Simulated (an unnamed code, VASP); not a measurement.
**One calculation of KI, two programs**

```
CELL_PARAMETERS angstrom
-2.82494 2.82494 4.00005
2.82494 -2.82494 4.00005
2.82494 2.82494 -4.00005
ATOMIC_POSITIONS crystal
K 0.25000 0.75000 0.50000
I 0.00000 0.00000 0.00000
```

Alike in both runs: functional PBE; k mesh 6 × 6 × 6; occupations gaussian, width 0.02 eV; no spin polarisation.

The unnamed code relaxed the structure, and its values are those at the end. VASP's run is a single point on that final structure, the one shown.

```csv
,VASP,unnamed code
version,VASP 6.6.1,unnamed code
potentials or method,"VASP PAW PBE potentials, release 64 (K_sv, I), cutoff 520 eV","scalar-relativistic, plane waves, PAW"
valence electrons in the cell,16,26
```

|  | VASP | unnamed code | unnamed code less VASP |
| --- | --- | --- | --- |
| gap on the k mesh at the Fermi level (eV) | 3.89 | 3.89 | +0.003 |
| least direct gap on the mesh (eV) | 3.89 | 3.90 | +0.003 |
| pressure (GPa) | 0.0 | 0.0 | -0.02 |

VASP's potentials hold 16 valence electrons a cell and the unnamed code's 26, so a difference there can come from the potentials and not from the codes.

Neither program's run includes spin-orbit coupling.

Run times:

|  | unnamed code | VASP |
| --- | --- | --- |
| wall time | 37 s | not given |
| run on | 1 thread | 1 core |
| processor | not recorded | virtual AMD Turin |
| launch command | `dft run input.yaml --threads 1 --pin off --max-ram 1331MiB --backend cpu --events-out ev --progress --plain --runs-dir out` | `mpirun -np 1 vasp_std > vasp.out` |

Each run was timed once on a shared host, so it is rough. The unnamed code's time covers its whole relaxation, of 5 steps. The unnamed code was a development build. These times show the scale of the cost.
